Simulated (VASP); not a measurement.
Input of a VASP 6.6.1 run:

INCAR

```
SYSTEM = GeH4
  ALGO = Normal
  EDIFF = 1E-6
  ENCUT = 410
  GGA = RP
  GGA_COMPAT = .False.
  ISIF = 2
  ISMEAR = 0
  LASPH = .True.
  LCHARG = .True.
  LELF = .True.
  LREAL = .False.
  LVHAR = .True.
  LWAVE = .False.
  NBANDS = 17
  NELM = 120
  NELMDL = -8
  PREC = Accurate
  SIGMA = 0.005
```

The input KPOINTS:

```
k-points
0
Gamma
  1 1 1
  0 0 0
```

File POSCAR:

```
GeH4
1.0
   12.8008860920      0.0000000000      0.0000000000
    0.0000000000     13.3008860920      0.0000000000
    0.0000000000      0.0000000000     13.8008860920
Ge H
1 4
Direct
    0.5028834600      0.5048254300      0.5007971300
    0.4043882200      0.4687416400      0.4477781800
    0.4778818700      0.5208524400      0.6084536300
    0.5892351000      0.4254650000      0.4907398800
    0.5399697300      0.6042839600      0.4561361000
```

Potentials or basis: VASP PAW PBE potentials, release 64 (Ge_d, H).

The run is started by

```sh
$ cat potpaw_PBE.64/Ge_d/POTCAR potpaw_PBE.64/H/POTCAR > POTCAR
$ mpirun -np 1 vasp_gam > vasp.out
```

**Question.** Estimate the gap between the frontier levels.

**Answer.** 7.43 eV.

**Question.** Estimate the largest force.

**Answer.** 0.041 eV/Å.

Forces on the atoms (eV/Å):
```
Ge  -0.002  0.001 -0.002
H   -0.033 -0.015 -0.018
H   -0.009  0.006  0.039
H    0.029 -0.027 -0.004
H    0.015  0.035 -0.015
```

Caveat: the PAW data sets were made with another functional, which shifts forces and pressure a little.

The RPBE single point behind this (5 atoms in its input) took 13 min of wall time on one MPI rank of AMD EPYC 7R13 (Zen 3). The host was shared with other jobs, which can slow a run.
